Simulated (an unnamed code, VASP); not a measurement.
## Li3Cl2 in VASP and in the unnamed code

```
Li Cl
1.0
     3.55665    0.00000    0.00000
    -1.77832    3.08015    0.00000
     0.00000    0.00000    8.84077
Li Cl
3 2
Direct
  0.00000 0.00000 0.00000
  0.33333 0.66667 0.66104
  0.66667 0.33333 0.33896
  0.33333 0.66667 0.17089
  0.66667 0.33333 0.82911
```

Alike in both runs: task relaxation of cell and atoms; functional PBE; k mesh 12 × 12 × 4; occupations gaussian, width 0.1 eV; no spin polarisation.

|  | VASP | unnamed code |
| --- | --- | --- |
| version | VASP 6.6.1 | unnamed code |
| potentials or method | VASP PAW PBE potentials, release 64 (Li_sv, Cl) | scalar-relativistic, plane waves, PAW |
| plane-wave cutoff (eV) | 600 | 420 |
| valence electrons in the cell | 23 | 23 |

VASP gave:

| Quantity | Value |
| --- | --- |
| gap on the k mesh at the Fermi level, each at its own relaxed structure (eV) | none |
| relaxed volume (Å³/atom) | 19.28 |
| relaxed length of the cell vector where the two differ most in proportion (Å) | 8.826 |

Question: Estimate the unnamed code's values.

Answer: gap on the k mesh at the Fermi level, each at its own relaxed structure (eV): none; relaxed volume (Å³/atom): 19.37; relaxed length of the cell vector where the two differ most in proportion (Å): 8.841.

A gap of «none» marks a metal or a gap that the smearing closes.

Noted on VASP's run: the cutoff is under 1.25 times that of the potentials, so the pressure is a little rough.

How long it took:

- unnamed code: 23 s of wall time on 1 thread of an Intel Xeon Platinum 8259CL (Skylake/Cascade Lake), started by `dft run input.yaml --threads 1 --pin off --max-ram 2560MiB --backend cpu --events-out ev --progress --plain --runs-dir out`.

Each run was timed once on a host shared with other jobs, which can slow it. The unnamed code's time covers its whole relaxation, of 2 steps. The unnamed code was a development build. These times show the scale of the cost.
